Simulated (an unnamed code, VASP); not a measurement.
**La6N: VASP beside the unnamed code**

```
La N
1.0
     3.79787   -0.00512    0.00306
    -0.00517    3.80506   -0.00361
     0.01304   -0.01535   15.41310
La N
6 1
Direct
  0.50087 0.49838 0.84397
  0.49996 0.49918 0.15594
  0.00039 0.99917 0.99991
  0.00073 0.00230 0.66390
  0.99915 0.00117 0.33605
  0.49907 0.50157 0.50025
  0.49984 0.49823 0.99998
```

Change from the starting cell: cell x1, atoms moved at random (sigma 0.05 Å) and cell strained at random (1.5 %), then relaxed without symmetry.

Alike in both runs: functional PBE; k mesh 6 × 6 × 2; occupations gaussian, width 0.2 eV; no spin polarisation.

The unnamed code relaxed the structure, and its values are those at the end. VASP's run is a single point on that final structure, the one shown.

|  | VASP | unnamed code |
| --- | --- | --- |
| version | VASP 6.6.1 | unnamed code |
| potentials or method | VASP PAW PBE potentials, release 64 (La, N) | scalar-relativistic, plane waves, PAW |
| plane-wave cutoff (eV) | 520 | 420 |
| valence electrons in the cell | 71 | 71 |

```tsv
	VASP	unnamed code	unnamed code less VASP
gap on the k mesh at the Fermi level (eV)	none	none	-
pressure (GPa)	0.1	0.1	-0.03
rms of the force components (eV/Å)	0.006	0.006	-0.0001
```

A gap of «none» marks a metal or a gap that the smearing closes. The functional is the same, so the differences come from potentials, cutoffs and numerics.

Spin-orbit coupling is off throughout.

Time and hardware:

|  | VASP | unnamed code |
| --- | --- | --- |
| wall time | not given | 293 s |
| run on | 1 core | 1 thread |
| processor | Intel Xeon 8259CL | Intel Xeon at 2.5 GHz (Skylake/Cascade Lake) |
| launch command | `mpirun -np 1 vasp_std > vasp.out` | `dft run input.yaml --threads 1 --pin off --max-ram 2560MiB --backend cpu --events-out ev --progress --plain --runs-dir out` |

Each time is that of a single run on a shared host, so it is rough. The unnamed code's time covers its whole relaxation, of 4 steps. The unnamed code was a development build.
